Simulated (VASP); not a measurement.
A run of VASP 6.6.1:

Contents of INCAR:

```
PREC = Accurate
ENCUT = 400
EDIFF = 1E-6
ISMEAR = 1
SIGMA = 0.1
LREAL = False
LASPH = True
NELM = 120
ALGO = Normal
ISIF = 2
LWAVE = False
LCHARG = False
LDIPOL = True
IDIPOL = 3
DIPOL = 0.5 0.5 0.500
NBANDS = 26
GGA_COMPAT = False
NELMDL = -8
```

File KPOINTS:

```
regular mesh
0
Gamma
  4 4 1
```

Contents of POSCAR:

```
InAs
1.0
    4.2680965312      0.0000000000      0.0000000000
    2.1340482656      3.6962800219      0.0000000000
    0.0000000000      0.0000000000     19.3561077810
In As
2 2
Direct
    0.0000000000      0.0000000000      0.3874745938
    0.3333333333      0.3333333333      0.5675152437
    0.3333333333      0.3333333333      0.4324847563
    0.6666666667      0.6666666667      0.6125254062
```

Potentials or basis: VASP PAW LDA potentials, release 64 (In_d, As).

Launch:

```sh
$ cat potpaw_LDA.64/In_d/POTCAR potpaw_LDA.64/As/POTCAR > POTCAR
$ mpirun -np 1 vasp_std > vasp.out
```

Hardware: 1 thread of Intel(R) Xeon(R) Processor (Emerald Rapids), on a shared host.

Problem. Estimate the wall time of this run.

Solution. Run time: 49 s on 1 thread of Intel(R) Xeon(R) Processor (Emerald Rapids), with other jobs on the host, peak memory 0.24 GiB. Counts: scf iterations 30, k points 4.
